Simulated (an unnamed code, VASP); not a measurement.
## LaAsRuO: VASP beside the unnamed code

```
La As Ru O
1.0
     4.15016    0.00000    0.00000
     0.00000    4.15016    0.00000
     0.00000    0.00000    8.55170
La As Ru O
2 2 2 2
Direct
  0.50000 0.00000 0.13951
  0.00000 0.50000 0.86049
  0.50000 0.00000 0.65046
  0.00000 0.50000 0.34954
  0.00000 0.00000 0.50000
  0.50000 0.50000 0.50000
  0.00000 0.00000 0.00000
  0.50000 0.50000 0.00000
```

Alike in both runs: functional PBE; k mesh 6 × 6 × 4; occupations gaussian, width 0.1 eV; no spin polarisation.

The unnamed code relaxed the structure, and its values are those at the end. VASP's run is a single point on that final structure, the one shown.

```csv
,VASP,unnamed code
version,VASP 6.6.1,unnamed code
potentials or method,"VASP PAW PBE potentials, release 64 (La, As, Ru_pv, O)","scalar-relativistic, plane waves, PAW"
plane-wave cutoff (eV),600,420
valence electrons in the cell,72,96
```

The unnamed code gave:

* gap on the k mesh at the Fermi level (eV): none
* pressure (GPa): -0.1
* rms of the force components (eV/Å): 0.004

Which values does VASP return?

gap on the k mesh at the Fermi level (eV): none; pressure (GPa): -0.1; rms of the force components (eV/Å): 0.007.

A gap of «none» marks a metal or a gap that the smearing closes. VASP's potentials hold 72 valence electrons a cell and the unnamed code's 96, so a difference there can come from the potentials and not from the codes.

Neither program's run includes spin-orbit coupling.

Run times:

- unnamed code: 90 s of wall time on 2 threads of an Intel Xeon Platinum 8259CL (Skylake/Cascade Lake), started by `dft run input.yaml --threads 2 --pin off --max-ram 5120MiB --backend cpu --events-out ev --progress --plain --runs-dir out`.

Each run was timed once on a shared host, so it is rough. The unnamed code's time covers its whole relaxation, of 6 steps. The unnamed code was a development build. These times show the scale of the cost.
